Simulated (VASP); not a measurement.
Here is a VASP 6.6.1 calculation.

The input INCAR:

```
SYSTEM = Ir
PREC = Accurate
ENCUT = 500
EDIFF = 1E-6
ISMEAR = 0
SIGMA = 0.1
LREAL = .False.
LASPH = .True.
NELM = 120
ALGO = Normal
ISIF = 2
LWAVE = .False.
LCHARG = .True.
GGA = PS
LELF = .True.
LVHAR = .True.
NBANDS = 10
GGA_COMPAT = .False.
```

File KPOINTS:

```
Automatic mesh
0
Gamma
  8 8 8
  0 0 0
```

POSCAR

```
Ir
1.0
    0.0000000000      1.9150000000      1.9150000000
    1.9150000000      0.0000000000      1.9150000000
    1.9150000000      1.9150000000      0.0000000000
Ir
1
Direct
    0.0000000000      0.0000000000      0.0000000000
```

Potentials or basis: VASP PAW PBE potentials, release 64 (Ir).

Launch:

```bash
$ cat potpaw_PBE.64/Ir/POTCAR > POTCAR
$ mpirun -np 1 vasp_std > vasp.out
```

(1) What does it give for the band gap on the k mesh?

(2) Predict the pressure.

Answers

(1) zero (an odd number of electrons rules out a gap without spin polarisation).

(2) 2.5 GPa.

Caveat: the PAW data sets were made with another functional, which shifts forces and pressure a little; spin-orbit coupling is left out, which moves the levels of the heavy elements.

Timing: the PBEsol single point behind this took 6.7 s on one MPI rank of Intel Xeon (Emerald Rapids). The host was shared, so the time is rough.
